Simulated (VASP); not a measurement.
Set up this calculation in VASP 6.6.1, as the native input.

```yaml
Task: single point
Functional: PBE
Potentials_or_basis: VASP PAW PBE potentials, release 64 (Hf_pv)
Cutoff: 520 eV
k_mesh: 12 × 12 × 10
Occupations: gaussian, width 0.1 eV
Spin: no spin polarisation
Dipole_correction: no
Further_INCAR_settings: ALGO = Fast; EDIFF = 1e-06; NBANDS = 28
```

The structure of Hf lies in POSCAR:

```
Hf
1.0
    4.9973757955      0.0000000000      0.0000000000
   -2.4986878978      4.3278543912      0.0000000000
    0.0000000000      0.0000000000      4.9632609203
Hf
4
Direct
    0.0000000000      0.0000000000      0.2500000000
    0.0000000000      0.0000000000      0.7500000000
    0.3333333333      0.6666666667      0.7500000000
    0.6666666667      0.3333333333      0.2500000000
```

One way to write it, as run:

INCAR

```
  ALGO = Fast
  EDIFF = 1E-6
  ENCUT = 520
  GGA = PE
  ISIF = 2
  ISMEAR = 0
  LASPH = T
  LCHARG = T
  LELF = T
  LREAL = F
  LVHAR = T
  LWAVE = F
  NBANDS = 28
  NELM = 60
  PREC = Accurate
  SIGMA = 0.1
```

KPOINTS

```
k-points
0
Gamma
  12 12 10
```

Potentials or basis: VASP PAW PBE potentials, release 64 (Hf_pv).

Run with:

```sh
$ cat potpaw_PBE.64/Hf_pv/POTCAR > POTCAR
$ mpirun -np 1 vasp_std > vasp.out
```

It gave:

```json
{
  "Pressure": "-0.4 GPa",
  "Band gap on the k mesh": "zero (bands 20 and 21 overlap by 1.01 eV)"
}
```

Caveat: spin-orbit coupling is left out, which moves the levels of the heavy elements.

Run time: 3.7 min on 1 thread of Intel(R) Xeon(R) 6975P-C (Granite Rapids), with other jobs on the host, peak memory 0.41 GiB.
